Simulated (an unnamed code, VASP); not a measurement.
## Two plane-wave programs on WO

```
W O
1.0
     0.00000    2.17845    2.17845
     2.17845    0.00000    2.17845
     2.17845    2.17845    0.00000
W O
1 1
Direct
  0.00000 0.00000 0.00000
  0.25000 0.25000 0.25000
```

Alike in both runs: task relaxation of cell and atoms; functional PBE; k mesh 8 × 8 × 8; occupations gaussian, width 0.1 eV; collinear spin; Hubbard terms W d U = 6.2 eV.

|  | VASP | unnamed code |
| --- | --- | --- |
| version | VASP 6.6.1 | unnamed code |
| potentials or method | VASP PAW PBE potentials, release 64 (W_sv, O), cutoff 600 eV | scalar-relativistic, plane waves, PAW |
| valence electrons in the cell | 20 | 20 |

```csv
,VASP,unnamed code,unnamed code less VASP
"gap on the k mesh at the Fermi level, each at its own relaxed structure (eV)",0.67,1.13,+0.459
net moment per atom (μB),1.00,1.00,0.000
size of the moment on the site where the two differ most (μB),1.72,1.03,-0.699
relaxed volume (Å³/atom),14.41,14.04,-0.372
relaxed cell length with the largest relative difference (Å),3.442,3.412,-0.0298
```

Site moments also hang on the region over which each program counts them. The programs project onto different local orbitals, so the same U acts differently, and such runs can settle in different states.

Spin-orbit coupling is off throughout. Noted on VASP's run: the volume moved by over 15 %.

How long it took:

- unnamed code: 75 s of wall time on 1 thread of an Intel Xeon at 2.5 GHz (Skylake/Cascade Lake), started by `dft run input.yaml --threads 1 --pin off --max-ram 2560MiB --backend cpu --events-out ev --progress --plain --runs-dir out`.

Each time is that of a single run on a host shared with other jobs, which can slow it. The unnamed code's time covers its whole relaxation, of 9 steps. The unnamed code was a development build.
